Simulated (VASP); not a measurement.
A run of VASP 6.6.1 is set up as follows.

Contents of INCAR:

```
PREC = Accurate ; ENCUT = 520
EDIFF = 1E-7 ; ISMEAR = 0
SIGMA = 0.1 ; LREAL = False
LASPH = True ; NELM = 60
ALGO = Fast ; ISIF = 2
LWAVE = False ; LCHARG = False
GGA = PE ; NBANDS = 12
```

File KPOINTS:

```
Automatic mesh
0
Gamma
  22 22 22
```

The input POSCAR:

```
Sc
1.0
   -1.8396647914      1.8396647914      1.8362447382
    1.8396647914     -1.8396647914      1.8362447382
    1.8396647914      1.8396647914     -1.8362447382
Sc
1
Direct
    0.0000000000      0.0000000000      0.0000000000
```

Potentials or basis: VASP PAW PBE potentials, release 64 (Sc_sv).

Command:

```console
$ cat potpaw_PBE.64/Sc_sv/POTCAR > POTCAR
$ mpirun -np 1 vasp_std > vasp.out
```

Task: Predict the band gap on the k mesh.

Result: Zero (an odd number of electrons rules out a gap without spin polarisation).

Task: Estimate the pressure.

Result: 0.0 GPa.

The PBE single point behind this took 5.4 min (wall time) on one MPI rank of Intel Xeon 8259CL. The host was shared, so the time is rough.
